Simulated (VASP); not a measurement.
# CmAs (P4/nmm) in VASP: single point with PBE+U

Aim: the single point of CmAs with PBE+U.

Everything below comes from runs of VASP 6.6.1. Logs are shortened: lines on timing, memory, paths and dates and some standing lists are left out, and cuts for length are marked.

## (1) The cell of the first run

The structure is tetragonal, space group P4/nmm (No. 129). Conventional cell: a = 5.266 Å, b = 5.266 Å, c = 3.564 Å, α = 90.00°, β = 90.00°, γ = 90.00°. Cm (site symmetry 4mm) has 8 As at 2.97 to 3.43 Å and 6 Cm at 3.56 to 3.81 Å within 3.9 Å. Within 3.9 Å of As (site symmetry -4m2) lie 8 Cm at 2.97 to 3.43 Å and 6 As at 3.56 to 3.72 Å.

## (2) Single point, PBE+U, collinear spin

The input, INCAR:

```
PREC = Accurate ; ENCUT = 500
EDIFF = 1E-6 ; ISMEAR = 0
SIGMA = 0.05 ; LREAL = False
LASPH = True ; NELM = 200
ALGO = Normal ; ISIF = 2
LWAVE = False ; LCHARG = False
ISPIN = 2 ; MAGMOM = 7 7 -7 -7 0 0 0 0
LORBIT = 11 ; LMAXMIX = 6
LDAU = True ; LDAUTYPE = 2
LDAUL = 3 -1 ; LDAUU = 4 0
LDAUJ = 0 0 ; LDAUPRINT = 1
GGA = PE ; NBANDS = 60
GGA_COMPAT = False
```

The input, KPOINTS:

```
Automatic mesh
0
Gamma
  3 2 4
```

The input, POSCAR:

```
CmAs
1.0
    5.2660955050      0.0000000000      0.0000000000
    0.0000000000     10.5321910100      0.0000000000
    0.0000000000      0.0000000000      3.5636974925
Cm As
4 4
Direct
    0.5000000000      0.0000000000      0.3842034933
    1.0000000000      0.2500000000      0.6157965067
    0.5000000000      0.5000000000      0.3842034933
    1.0000000000      0.7500000000      0.6157965067
    0.0000000000      1.0000000000      0.0000000000
    0.5000000000      0.2500000000      1.0000000000
    0.0000000000      0.5000000000      0.0000000000
    0.5000000000      0.7500000000      1.0000000000
```

Potentials or basis: VASP PAW PBE potentials, release 64 (Cm, As).

On the command line:

```sh
$ cat potpaw_PBE.64/Cm/POTCAR potpaw_PBE.64/As/POTCAR > POTCAR
$ mpirun -np 1 vasp_std > vasp.out
```

OUTCAR:

```text
PREC = Accurate
   ENCUT = 500
   EDIFF = 1E-6
   ISMEAR = 0
   LREAL = False
   LASPH = True
   NELM = 200
   ISIF = 2
   ISPIN = 2
   LORBIT = 11
   GGA = PE

 ion  position               nearest neighbor table
   1  0.500  0.000  0.384-   5 2.97   6 2.97   8 2.97   5 2.97
   2  0.000  0.250  0.616-   5 2.97   6 2.97   7 2.97   6 2.97
   3  0.500  0.500  0.384-   6 2.97   7 2.97   8 2.97   7 2.97
   4  0.000  0.750  0.616-   5 2.97   7 2.97   8 2.97   8 2.97
   5  0.000  0.000  0.000-   1 2.97   2 2.97   4 2.97   1 2.97
   6  0.500  0.250  0.000-   1 2.97   2 2.97   3 2.97   2 2.97
   7  0.000  0.500  0.000-   2 2.97   3 2.97   4 2.97   3 2.97
   8  0.500  0.750  0.000-   1 2.97   3 2.97   4 2.97   4 2.97

  LATTYP: Found a simple orthorhombic cell.
 ALAT       =     3.5636974925
 B/A-ratio  =     1.4777055337
 C/A-ratio  =     2.9554110673

  Lattice vectors:

 A1 = (   0.0000000000,   0.0000000000,   3.5636974925)
 A2 = (   5.2660955050,   0.0000000000,   0.0000000000)
 A3 = (   0.0000000000,  10.5321910100,   0.0000000000)

Analysis of symmetry for initial positions (statically):
=====================================================================
 Subroutine PRICEL returns following result:

  LATTYP: Found a simple tetragonal cell.
 ALAT       =     5.2660955050
 C/A-ratio  =     0.6767248124
[... 12 lines left out ...]
 Subroutine GETGRP returns: Found  8 space group operations
 (whereof  4 operations were pure point group operations)
 out of a pool of  8 trial point group operations.

The static configuration has the point symmetry C_2v.
 The point group associated with its full space group is D_2h.

Analysis of symmetry for dynamics (positions and initial velocities):
=====================================================================
 Subroutine PRICEL returns following result:

  LATTYP: Found a simple tetragonal cell.
 ALAT       =     5.2660955050
 C/A-ratio  =     0.6767248124
[... 12 lines left out ...]
 Subroutine GETGRP returns: Found  8 space group operations
 (whereof  4 operations were pure point group operations)
 out of a pool of  8 trial point group operations.

The dynamic configuration has the point symmetry C_2v.
 The point group associated with its full space group is D_2h.

Analysis of structural, dynamic, and magnetic symmetry:
=====================================================================
 Subroutine PRICEL returns following result:

  LATTYP: Found a simple tetragonal cell.
 ALAT       =     5.2660955050
 C/A-ratio  =     0.6767248124
[... 12 lines left out ...]
 Subroutine GETGRP returns: Found  4 space group operations
 (whereof  2 operations were pure point group operations)
 out of a pool of  8 trial point group operations.

The overall configuration has the point symmetry C_1h.
 The point group associated with its full space group is C_2h.

 Subroutine INISYM returns: Found  4 space group operations
[... 129 lines left out ...]
   NGX = 19   NGY = 39   NGZ = 13

 number of electron      92.0000001 magnetization      -0.0000000

atom =   1  type =  1  l = 3

 onsite density matrix

spin component  1
[... 144 lines left out ...]
  o =  0.0055  v =  0.0000  0.9974 -0.0000 -0.0000 -0.0541 -0.0000 -0.0478  0.0000  0.0000  0.0000  0.0000  0.0000  0.0000  0.0000      0.0000  0.0000  0.0000  0.0000  0.0000  0.0000  0.0000  0.0000  0.0000  0.0000  0.0000  0.0000  0.0000  0.0000
  o =  0.0057  v = -0.0291  0.0000  0.1573  0.9869 -0.0000  0.0209 -0.0000  0.0000  0.0000  0.0000  0.0000  0.0000  0.0000  0.0000      0.0000  0.0000  0.0000  0.0000  0.0000  0.0000  0.0000  0.0000  0.0000  0.0000  0.0000  0.0000  0.0000  0.0000
  o =  0.0076  v =  0.0231 -0.0000  0.9874 -0.1567  0.0000 -0.0013  0.0000  0.0000  0.0000  0.0000  0.0000  0.0000  0.0000  0.0000      0.0000  0.0000  0.0000  0.0000  0.0000  0.0000  0.0000  0.0000  0.0000  0.0000  0.0000  0.0000  0.0000  0.0000
  o =  0.0082  v =  0.0000  0.0587 -0.0000  0.0000  0.9933 -0.0000  0.0994  0.0000  0.0000  0.0000  0.0000  0.0000  0.0000  0.0000      0.0000  0.0000  0.0000  0.0000  0.0000  0.0000  0.0000  0.0000  0.0000  0.0000  0.0000  0.0000  0.0000  0.0000
  o =  0.0117  v =  0.9990 -0.0000 -0.0181  0.0329 -0.0000 -0.0253  0.0000  0.0000  0.0000  0.0000  0.0000  0.0000  0.0000  0.0000      0.0000  0.0000  0.0000  0.0000  0.0000  0.0000  0.0000  0.0000  0.0000  0.0000  0.0000  0.0000  0.0000  0.0000
  o =  0.0121  v =  0.0000 -0.0421  0.0000 -0.0000  0.1019  0.0000 -0.9939  0.0000  0.0000  0.0000  0.0000  0.0000  0.0000  0.0000      0.0000  0.0000  0.0000  0.0000  0.0000  0.0000  0.0000  0.0000  0.0000  0.0000  0.0000  0.0000  0.0000  0.0000
  o =  0.0300  v = -0.0259 -0.0000  0.0025  0.0200 -0.0000 -0.9995 -0.0000  0.0000  0.0000  0.0000  0.0000  0.0000  0.0000  0.0000      0.0000  0.0000  0.0000  0.0000  0.0000  0.0000  0.0000  0.0000  0.0000  0.0000  0.0000  0.0000  0.0000  0.0000
  o =  0.9850  v =  0.0000  0.0000  0.0000  0.0000  0.0000  0.0000  0.0000  0.0201 -0.0000  0.0012 -0.9997  0.0000 -0.0115  0.0000      0.0000  0.0000  0.0000  0.0000  0.0000  0.0000  0.0000  0.0000  0.0000  0.0000  0.0000  0.0000  0.0000  0.0000
  o =  0.9891  v =  0.0000  0.0000  0.0000  0.0000  0.0000  0.0000  0.0000  0.0000 -0.1972 -0.0000  0.0000  0.5747  0.0000  0.7943      0.0000  0.0000  0.0000  0.0000  0.0000  0.0000  0.0000  0.0000  0.0000  0.0000  0.0000  0.0000  0.0000  0.0000
  o =  0.9893  v =  0.0000  0.0000  0.0000  0.0000  0.0000  0.0000  0.0000  0.8487  0.0000 -0.5285  0.0166  0.0000 -0.0105  0.0000      0.0000  0.0000  0.0000  0.0000  0.0000  0.0000  0.0000  0.0000  0.0000  0.0000  0.0000  0.0000  0.0000  0.0000
  o =  0.9899  v =  0.0000  0.0000  0.0000  0.0000  0.0000  0.0000  0.0000  0.0000  0.9749  0.0000 -0.0000  0.2004 -0.0000  0.0970      0.0000  0.0000  0.0000  0.0000  0.0000  0.0000  0.0000  0.0000  0.0000  0.0000  0.0000  0.0000  0.0000  0.0000
  o =  0.9905  v =  0.0000  0.0000  0.0000  0.0000  0.0000  0.0000  0.0000  0.0000  0.1035  0.0000 -0.0000 -0.7934 -0.0000  0.5998      0.0000  0.0000  0.0000  0.0000  0.0000  0.0000  0.0000  0.0000  0.0000  0.0000  0.0000  0.0000  0.0000  0.0000
  o =  0.9907  v =  0.0000  0.0000  0.0000  0.0000  0.0000  0.0000  0.0000 -0.5280  0.0000 -0.8488 -0.0120  0.0000  0.0247  0.0000      0.0000  0.0000  0.0000  0.0000  0.0000  0.0000  0.0000  0.0000  0.0000  0.0000  0.0000  0.0000  0.0000  0.0000
  o =  0.9945  v =  0.0000  0.0000  0.0000  0.0000  0.0000  0.0000  0.0000 -0.0222 -0.0000 -0.0155  0.0110  0.0000 -0.9996 -0.0000      0.0000  0.0000  0.0000  0.0000  0.0000  0.0000  0.0000  0.0000  0.0000  0.0000  0.0000  0.0000  0.0000  0.0000

 number of electron      92.0000001 magnetization       0.0000000

 Free energy of the ion-electron system (eV)
  ---------------------------------------------------
  ext. energy  EPLUGINS =         0.00000000
  ---------------------------------------------------
  free energy    TOTEN  =       -95.46993173 eV

  energy without entropy =      -95.46382731  energy(sigma->0) =      -95.46687952

 E-fermi :   8.3509     XC(G=0): -10.8065

 val. band max:        8.3478093326   @ k =   0.3333   0.0000   0.0000
 cond. band min:       8.3558124855   @ k =   0.3333   0.0000   0.5000
 fundamental gap:      0.0080031530
 Fermi energy:         8.3509197211

 spin component 1

 k-point     1 :       0.0000    0.0000    0.0000
  band No.  band energies     occupation
      1     -44.0620      1.00000
      2     -44.0549      1.00000
      3     -40.2506      1.00000
      4     -40.2413      1.00000
      5     -13.9690      1.00000
      6     -13.9617      1.00000
[... 721 lines left out ...]
     57      10.9701      0.00000
     58      10.9833      0.00000
 Fermi energy:         8.3509197211

 spin component 2

 k-point     1 :       0.0000    0.0000    0.0000
  band No.  band energies     occupation
      1     -44.0620      1.00000
      2     -44.0549      1.00000
      3     -40.2506      1.00000
      4     -40.2413      1.00000
      5     -13.9690      1.00000
      6     -13.9617      1.00000
[... 721 lines left out ...]
     57      10.9701      0.00000
     58      10.9833      0.00000
 [bands above 58 left out]

------------------------ aborting loop because EDIFF is reached ----------------------------------------

  FORCE on cell =-STRESS in cart. coord.  units (eV):
  Direction    XX          YY          ZZ          XY          YZ          ZX
  --------------------------------------------------------------------------------------
  -------------------------------------------------------------------------------------
  Total        1.8744190      1.4575877     -4.4682836      0.0000000      0.2145944      0.0000000
  in kB       15.1938899     11.8150887    -36.2195474      0.0000000      1.7394850      0.0000000
  external PRESSURE =      -3.0701896 kB  Pullay stress =       0.0000000 kB

 VOLUME and BASIS-vectors are now :
 -----------------------------------------------------------------------------
  energy-cutoff  :      500.00
  volume of cell :      197.66
      direct lattice vectors                 reciprocal lattice vectors
     5.266095505  0.000000000  0.000000000     0.189894011  0.000000000  0.000000000
     0.000000000 10.532191010  0.000000000     0.000000000  0.094947006  0.000000000
     0.000000000  0.000000000  3.563697492     0.000000000  0.000000000  0.280607431

 POSITION                                       TOTAL-FORCE (eV/Angst)
 -----------------------------------------------------------------------------------
      2.63305      0.00000      1.36919        -0.000000      0.052275      0.009337
      0.00000      2.63305      2.19451         0.000000     -0.052275     -0.009337
      2.63305      5.26610      1.36919        -0.000000      0.052275      0.009337
      0.00000      7.89914      2.19451         0.000000     -0.052275     -0.009337
      0.00000      0.00000      0.00000        -0.000000      0.071501      0.013564
      2.63305      2.63305      0.00000         0.000000     -0.071501     -0.013564
      0.00000      5.26610      0.00000        -0.000000      0.071501      0.013564
      2.63305      7.89914      0.00000        -0.000000     -0.071501     -0.013564
 -----------------------------------------------------------------------------------
    total drift:                               -0.000000      0.000000      0.000000

  FREE ENERGIE OF THE ION-ELECTRON SYSTEM (eV)
  ---------------------------------------------------
  free  energy   TOTEN  =       -95.4699317323 eV

  energy  without entropy=      -95.4638273124  energy(sigma->0) =      -95.46687952

 total charge

# of ion       s       p       d       f       tot
--------------------------------------------------
    1        2.165   6.227   0.768   6.992  16.152
    2        2.165   6.227   0.768   6.992  16.152
    3        2.165   6.227   0.768   6.992  16.152
    4        2.165   6.227   0.768   6.992  16.152
    5        1.227   1.554   0.021   0.000   2.802
    6        1.227   1.554   0.021   0.000   2.802
    7        1.227   1.554   0.021   0.000   2.802
    8        1.227   1.554   0.021   0.000   2.802
--------------------------------------------------
tot         13.568  31.124   3.156  27.970  75.817

 magnetization (x)

# of ion       s       p       d       f       tot
--------------------------------------------------
    1        0.031  -0.096   0.203   6.835   6.973
    2        0.031  -0.096   0.203   6.835   6.973
    3       -0.031   0.096  -0.203  -6.835  -6.973
    4       -0.031   0.096  -0.203  -6.835  -6.973
    5       -0.002  -0.042   0.002   0.000  -0.042
    6       -0.002  -0.042   0.002   0.000  -0.042
    7        0.002   0.042  -0.002   0.000   0.042
    8        0.002   0.042  -0.002   0.000   0.042
--------------------------------------------------
tot          0.000   0.000   0.000   0.000   0.000
```

It took 10 min on 1 thread of Intel Xeon Platinum 8488C (Sapphire Rapids), shared host; peak memory 0.47 GiB.

What came out:

```yaml
Free_energy: -95.4699 eV
Pressure: -0.3 GPa
Largest_force: 0.073 eV/Å
Band_gap_on_the_k_mesh: zero (filled and empty bands overlap)
Net_moment: 0.00 μB per cell
Site_moments: Cm +6.97, -6.97 (each value once); As -0.04, +0.04 (each value once) μB
Valence_electrons_inside_the_program's_atomic_spheres: Cm 16.15; As 2.80
```

Forces on the atoms (eV/Å):
```
Cm   0.000  0.052  0.009
Cm   0.000 -0.052 -0.009
Cm   0.000  0.052  0.009
Cm   0.000 -0.052 -0.009
As   0.000  0.072  0.014
As   0.000 -0.072 -0.014
As   0.000  0.072  0.014
As   0.000 -0.072 -0.014
```

Eigenvalues of the final occupation matrices:
| site | spin | trace | eigenvalues |
| --- | --- | --- | --- |
| site 1 f | 1 | 6.93 | 0.98 0.99 0.99 0.99 0.99 0.99 0.99 |
| site 1 f | 2 | 0.08 | 0.01 0.01 0.01 0.01 0.01 0.01 0.03 |
| site 2 f | 1 | 6.93 | 0.98 0.99 0.99 0.99 0.99 0.99 0.99 |
| site 2 f | 2 | 0.08 | 0.01 0.01 0.01 0.01 0.01 0.01 0.03 |
| site 3 f | 1 | 0.08 | 0.01 0.01 0.01 0.01 0.01 0.01 0.03 |
| site 3 f | 2 | 6.93 | 0.98 0.99 0.99 0.99 0.99 0.99 0.99 |
| site 4 f | 1 | 0.08 | 0.01 0.01 0.01 0.01 0.01 0.01 0.03 |
| site 4 f | 2 | 6.93 | 0.98 0.99 0.99 0.99 0.99 0.99 0.99 |

Caveat: the k points lie up to 0.44 Å⁻¹ apart; the magnetic or orbital state may not be the lowest; spin-orbit coupling is left out, which moves the levels of the heavy elements; the U is typed as a test and isn't derived for this compound.
